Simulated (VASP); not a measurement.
Input of a VASP 6.6.1 run:

INCAR

```
SYSTEM = Zn
PREC = Accurate ; ENCUT = 520
EDIFF = 1E-6 ; ISMEAR = 0
SIGMA = 0.1 ; LREAL = .False.
LASPH = .True. ; NELM = 80
ALGO = Fast ; ISIF = 2
LWAVE = .False. ; LCHARG = .False.
GGA = PE ; NBANDS = 45
```

KPOINTS

```
regular mesh
0
Gamma
  6 6 8
  0 0 0
```

Contents of POSCAR:

```
Zn
1.0
    5.3444253753      0.0000000000      0.0000000000
   -2.6722126877      4.6284081437      0.0000000000
    0.0000000000      0.0000000000      4.2715401696
Zn
6
Direct
    0.6557418248      0.8278709124      0.2500000000
    0.1721290876      0.3442581752      0.2500000000
    0.8278709124      0.1721290876      0.7500000000
    0.3442581752      0.1721290876      0.7500000000
    0.8278709124      0.6557418248      0.7500000000
    0.1721290876      0.8278709124      0.2500000000
```

Potentials or basis: VASP PAW PBE potentials, release 64 (Zn).

The run is started by

```bash
$ cat potpaw_PBE.64/Zn/POTCAR > POTCAR
$ mpirun -np 1 vasp_std > vasp.out
```

Problem. Estimate the pressure.

Solution. 0.2 GPa.

Problem. Predict the band gap on the k mesh.

Solution. Zero (bands 36 and 37 overlap by 2.91 eV).

Problem. Estimate the largest force.

Solution. 0.004 eV/Å.

Stress tensor (GPa, compression positive):
```
0.16 0.00 0.00
0.00 0.16 0.00
0.00 0.00 0.26
```

Caveat: the cell differs from its parent crystal (atoms taken out, then relaxed in part).

The PBE single point behind this (6 atoms in its input) took 5.7 min of wall time on one MPI rank of Intel Xeon 8259CL. The host was shared with other jobs.
